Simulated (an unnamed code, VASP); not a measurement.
RbOs3: VASP beside the unnamed code

```
Rb Os
1.0
     3.69742    0.00000    0.00000
     0.00000    5.05696    0.00000
     0.00000    0.00000    6.33400
Rb Os
1 3
Direct
  0.00000 0.00000 0.87823
  0.50000 0.23300 0.35885
  0.50000 0.76700 0.35885
  0.00000 0.50000 0.48852
```

Alike in both runs: functional PBE; k mesh 12 × 10 × 8; occupations gaussian, width 0.1 eV; no spin polarisation.

The unnamed code relaxed the structure, and its values are those at the end. VASP's run is a single point on that final structure, the one shown.

|  | VASP | unnamed code |
| --- | --- | --- |
| version | VASP 6.6.1 | unnamed code |
| potentials or method | VASP PAW PBE potentials, release 64 (Rb_sv, Os) | scalar-relativistic, plane waves, PAW |
| plane-wave cutoff (eV) | 520 | 420 |
| valence electrons in the cell | 33 | 57 |

The unnamed code gave:

```
gap on the k mesh at the Fermi level (eV) : none
pressure (GPa)                            : 0.0
rms of the force components (eV/Å)        : 0.001
```

Q: Estimate VASP's values.

A: gap on the k mesh at the Fermi level (eV): none; pressure (GPa): -0.4; rms of the force components (eV/Å): 0.034.

A gap of «none» marks a metal or a gap that the smearing closes. VASP's potentials hold 33 valence electrons a cell and the unnamed code's 57, so a difference there can come from the potentials and not from the codes.

Neither program's run includes spin-orbit coupling.

Time and hardware:

|  | VASP | unnamed code |
| --- | --- | --- |
| wall time | not given | 173 s |
| run on | 1 core | 1 thread |
| processor | AMD EPYC 7R13 (Zen 3) | Intel Xeon 6975P-C (Granite Rapids) |
| launch command | `mpirun -np 1 vasp_std > vasp.out` | `dft run input.yaml --threads 1 --pin off --max-ram 2560MiB --backend cpu --events-out ev --progress --plain --runs-dir out` |

Each run was timed once on a host shared with other jobs, which can slow it. The unnamed code's time covers its whole relaxation, of 5 steps. The unnamed code was a development build. These times show the scale of the cost.
